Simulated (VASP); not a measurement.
# Zr4Cl in VASP: single point with PBE

Aim: the single point of Zr4Cl with PBE.

Everything below comes from runs of VASP 6.6.1. Logs are shortened: lines on timing, memory, paths and dates and some standing lists are left out, and cuts for length are marked.

## Step 1: The cell of the first run

The typed cell holds 5 atoms: a = 5.662 Å, b = 5.662 Å, c = 4.561 Å, α = 90.00°, β = 90.00°, γ = 120.00°.

The cell was generated, and may not be a known phase.

## Step 2: Single point, PBE

File INCAR:

```
PREC     = Accurate       # precision mode
ENCUT    = 500            # plane-wave cutoff, eV
EDIFF    = 1E-6           # SCF threshold, eV
ISMEAR   = 0              # smearing method
SIGMA    = 0.2            # smearing width, eV
LREAL    = False          # projectors in reciprocal space
LASPH    = True           # aspherical terms in the spheres
NELM     = 120            # most SCF steps
ALGO     = Normal         # electronic algorithm
ISIF     = 2              # what is computed and relaxed
LWAVE    = False          # write WAVECAR
LCHARG   = False          # write CHGCAR
GGA      = PE             # functional
NBANDS   = 36             # bands
GGA_COMPAT= False
```

File KPOINTS:

```
Automatic mesh
0
Gamma
  4 4 3
```

File POSCAR:

```
Zr4Cl
1.0
    5.6617027294      0.0000000000      0.0000000000
   -2.8308513647      4.9031783923      0.0000000000
    0.0000000000      0.0000000000      4.5608702149
Zr Cl
4 1
Direct
    0.8333669685      0.1666330315      0.1873797136
    0.8333669685      0.6667339470      0.1873797136
    0.3332660530      0.1666330315      0.1873797136
    0.3333333300      0.6666666700      0.6904171843
    0.3333333300      0.6666666700      0.1902609347
```

Potentials or basis: VASP PAW PBE potentials, release 64 (Zr_sv, Cl).

Launch:

```
$ cat potpaw_PBE.64/Zr_sv/POTCAR potpaw_PBE.64/Cl/POTCAR > POTCAR
$ mpirun -np 1 vasp_std > vasp.out
```

OUTCAR:

```text
PREC = Accurate
   ENCUT = 500
   EDIFF = 1E-6
   ISMEAR = 0
   LREAL = False
   LASPH = True
   NELM = 120
   ISIF = 2
   GGA = PE

 ion  position               nearest neighbor table
   1  0.833  0.167  0.187-   2 2.83   3 2.83   5 2.83   5 2.83   2 2.83   3 2.83   4 3.63   4 3.63
                             4 3.64   4 3.64
   2  0.833  0.667  0.187-   1 2.83   3 2.83   5 2.83   5 2.83   1 2.83   3 2.83   4 3.63   4 3.63
                             4 3.64   4 3.64
   3  0.333  0.167  0.187-   2 2.83   1 2.83   5 2.83   5 2.83   2 2.83   1 2.83   4 3.63   4 3.63
                             4 3.64   4 3.64
   4  0.333  0.667  0.690-   5 2.28   5 2.28   1 3.63   3 3.63   1 3.63   3 3.63   2 3.63   2 3.63
                             1 3.64   3 3.64   3 3.64   1 3.64   2 3.64   2 3.64
   5  0.333  0.667  0.190-   4 2.28   4 2.28   1 2.83   3 2.83   3 2.83   1 2.83   2 2.83   2 2.83

  LATTYP: Found a hexagonal cell.
 ALAT       =     5.6617027294
 C/A-ratio  =     0.8055651158

  Lattice vectors:

 A1 = (   5.6617027294,   0.0000000000,   0.0000000000)
 A2 = (  -2.8308513647,   4.9031783923,   0.0000000000)
 A3 = (   0.0000000000,   0.0000000000,   4.5608702149)

Analysis of symmetry for initial positions (statically):
=====================================================================
 Subroutine PRICEL returns:
 Original cell was already a primitive cell.

 Routine SETGRP: Setting up the symmetry group for a
 hexagonal supercell.

 Subroutine GETGRP returns: Found  6 space group operations
 (whereof  6 operations were pure point group operations)
 out of a pool of 24 trial point group operations.

The static configuration has the point symmetry C_3v.

Analysis of symmetry for dynamics (positions and initial velocities):
=====================================================================
 Subroutine PRICEL returns:
 Original cell was already a primitive cell.

 Routine SETGRP: Setting up the symmetry group for a
 hexagonal supercell.

 Subroutine GETGRP returns: Found  6 space group operations
 (whereof  6 operations were pure point group operations)
 out of a pool of 24 trial point group operations.

The dynamic configuration has the point symmetry C_3v.

 Subroutine INISYM returns: Found  6 space group operations
 (whereof  6 operations are pure point group operations),
 and found     1 'primitive' translations

[... 85 lines left out ...]
   LREAL  =      F    real-space projection
   EDIFFG = 0.1E-04   stopping-criterion for IOM
   NSW    =      0    number of steps for IOM
   IBRION =     -1    ionic relax: 0-MD 1-quasi-New 2-CG
   NFREE  =      0    steps in history (QN), initial steepest desc. (CG)
   ISIF   =      2    stress and relaxation
   ISYM   =      2    0-nonsym 1-usesym 2-fastsym
   POTIM  = 0.5000    time-step for ionic-motion
   TEBEG  =    0.0;   TEEND  =   0.0 temperature during run
   PSTRESS=    0.0 pullay stress
   NELECT =      55.0000    total number of electrons
   NUPDOWN=      -1.0000    fix difference up-down
   EMIN   =  10.00;   EMAX   =-10.00  energy-range for DOS
   EFERMI =   0.00;   METHOD = LEGACY
   ISMEAR =     0;   SIGMA  =   0.20  broadening in eV -4-tet -1-fermi 0-gaus
   EFERMI_NEDOS =   21; number of points for ismear=-14 and -15
   IALGO  =     38    algorithm
   IMIX   =      4    mixing-type and parameters
     AMIX     =   0.40;   BMIX     =  1.00
     AMIX_MAG =   1.60;   BMIX_MAG =  1.00
  volume/ion in A,a.u.               =      25.32       170.88
  Fermi-wavevector in a.u.,A,eV,Ry     =   1.239857  2.342990 20.915490  1.537245
  Thomas-Fermi vector in A             =   2.374322
   LORBIT       =      0    0 simple, 1 ext, 2 COOP (PROOUT), +10 PAW based schemes
   GGA     = PE    functional components
   LHFCALC =     F    Hartree Fock is set to
   AEXX    =    0.0000 exact exchange contribution
   IVDW    =     0    specifies the selected vdW correction
   LEPSILON=     F    determine dielectric tensor
   LRPA    =     F    only Hartree local field effects (RPA)
 non-spin polarized calculation
 Gauss-broadening in eV      SIGMA  =   0.20
  energy-cutoff  :      500.00
  volume of cell :      126.61
 maximum number of plane-waves:      3240
 NGX is ok and might be reduce to    42

 number of electron      55.0000000 magnetization

 Free energy of the ion-electron system (eV)
  ---------------------------------------------------
  ext. energy  EPLUGINS =         0.00000000
  ---------------------------------------------------
  free energy    TOTEN  =       -32.88967912 eV

  energy without entropy =      -32.81447801  energy(sigma->0) =      -32.85207857

 E-fermi :   7.3960     XC(G=0): -10.1296

 val. band max:        7.2827439369   @ k =   0.2500   0.2500   0.0000
 cond. band min:       7.4157732998   @ k =   0.2500   0.0000   0.0000
 fundamental gap:      0.1330293629
 Fermi energy:         7.3959586172

 k-point     1 :       0.0000    0.0000    0.0000
  band No.  band energies     occupation
      1     -41.9912      2.00000
      2     -41.6200      2.00000
      3     -41.3392      2.00000
      4     -41.3392      2.00000
      5     -20.5810      2.00000
      6     -20.5213      2.00000
[... 340 lines left out ...]
     35       9.7515      0.00000
     36       9.8281      0.00000

------------------------ aborting loop because EDIFF is reached ----------------------------------------

  FORCE on cell =-STRESS in cart. coord.  units (eV):
  Direction    XX          YY          ZZ          XY          YZ          ZX
  --------------------------------------------------------------------------------------
  -------------------------------------------------------------------------------------
  Total        0.6839768      0.6839768      0.5831377      0.0000000      0.0000000      0.0000000
  in kB        8.6552469      8.6552469      7.3791993      0.0000000      0.0000000      0.0000000
  external PRESSURE =       8.2298977 kB  Pullay stress =       0.0000000 kB

 VOLUME and BASIS-vectors are now :
 -----------------------------------------------------------------------------
  energy-cutoff  :      500.00
  volume of cell :      126.61
      direct lattice vectors                 reciprocal lattice vectors
     5.661702729  0.000000000  0.000000000     0.176625310  0.101974670  0.000000000
    -2.830851365  4.903178392  0.000000000     0.000000000  0.203949341  0.000000000
     0.000000000  0.000000000  4.560870215     0.000000000  0.000000000  0.219256403

 POSITION                                       TOTAL-FORCE (eV/Angst)
 -----------------------------------------------------------------------------------
      4.24656      0.81703      0.85461        -0.006417      0.003705      0.000600
      2.83085      3.26912      0.85461         0.000000     -0.007410      0.000600
      1.41514      0.81703      0.85461         0.006417      0.003705      0.000600
     -0.00000      3.26879      3.14890         0.000000     -0.000000     -0.007876
     -0.00000      3.26879      0.86776         0.000000     -0.000000      0.006075
 -----------------------------------------------------------------------------------
    total drift:                                0.000221     -0.000127      0.000138

  FREE ENERGIE OF THE ION-ELECTRON SYSTEM (eV)
  ---------------------------------------------------
  free  energy   TOTEN  =       -32.8896791177 eV

  energy  without entropy=      -32.8144780133  energy(sigma->0) =      -32.85207857
```

OSZICAR:

```text
N       E                     dE             d eps       ncg     rms          rms(c)
DAV:   1     0.564892234357E+03    0.56489E+03   -0.28165E+04   648   0.143E+03
DAV:   2     0.157189788531E+02   -0.54917E+03   -0.53778E+03   756   0.433E+02
DAV:   3    -0.305056020574E+02   -0.46225E+02   -0.45475E+02  1084   0.948E+01
DAV:   4    -0.340465506666E+02   -0.35409E+01   -0.34993E+01   968   0.243E+01
DAV:   5    -0.342622652519E+02   -0.21571E+00   -0.21537E+00   964   0.473E+00    0.249E+01
DAV:   6    -0.332080828850E+02    0.10542E+01   -0.62007E+00   784   0.963E+00    0.111E+01
DAV:   7    -0.331347996163E+02    0.73283E-01   -0.54801E+00   868   0.718E+00    0.687E+00
DAV:   8    -0.328833409491E+02    0.25146E+00   -0.10218E+00   808   0.418E+00    0.149E+00
DAV:   9    -0.328940145662E+02   -0.10674E-01   -0.17356E-01   992   0.149E+00    0.565E-01
DAV:  10    -0.328896304592E+02    0.43841E-02   -0.33191E-02   808   0.716E-01    0.145E-01
DAV:  11    -0.328897686511E+02   -0.13819E-03   -0.21672E-03   916   0.204E-01    0.765E-02
DAV:  12    -0.328896791152E+02    0.89536E-04   -0.61728E-04   880   0.999E-02    0.111E-02
DAV:  13    -0.328896794421E+02   -0.32683E-06   -0.37342E-05   912   0.274E-02    0.615E-03
DAV:  14    -0.328896791177E+02    0.32432E-06   -0.31759E-06   696   0.752E-03
   1 F= -.32889679E+02 E0= -.32852079E+02  d E =-.752011E-01
```

stdout:

```text
POSCAR found type information on POSCAR ZrCl
 POSCAR found :  2 types and       5 ions
 scaLAPACK will be used
 LDA part: xc-table for (Slater+PW92), standard interpolation
 POSCAR, INCAR and KPOINTS ok, starting setup
 FFT: planning ... GRIDC
 FFT: planning ... GRID_SOFT
 FFT: planning ... GRID
 WAVECAR not read
 entering main loop
```

Run time: 40 s. Hardware: 1 thread of Intel Xeon 8481C, shared host; peak memory 0.24 GiB.

Results:

```yaml
Free_energy: -32.8897 eV
Pressure: 0.8 GPa
Largest_force: 0.008 eV/Å
Band_gap_on_the_k_mesh: zero (an odd number of electrons rules out a gap without spin polarisation)
```

Forces on the atoms (eV/Å):
```
Zr  -0.006  0.004  0.001
Zr   0.000 -0.007  0.001
Zr   0.006  0.004  0.001
Zr   0.000  0.000 -0.008
Cl   0.000  0.000  0.006
```

Stress tensor (GPa, compression positive):
```
0.87 0.00 0.00
0.00 0.87 0.00
0.00 0.00 0.74
```

Caveat: the k points lie up to 0.46 Å⁻¹ apart, too coarse for converged energies and pressures of a metal.

The gap in the log of VASP goes by the Fermi energy; the results here count the filled bands.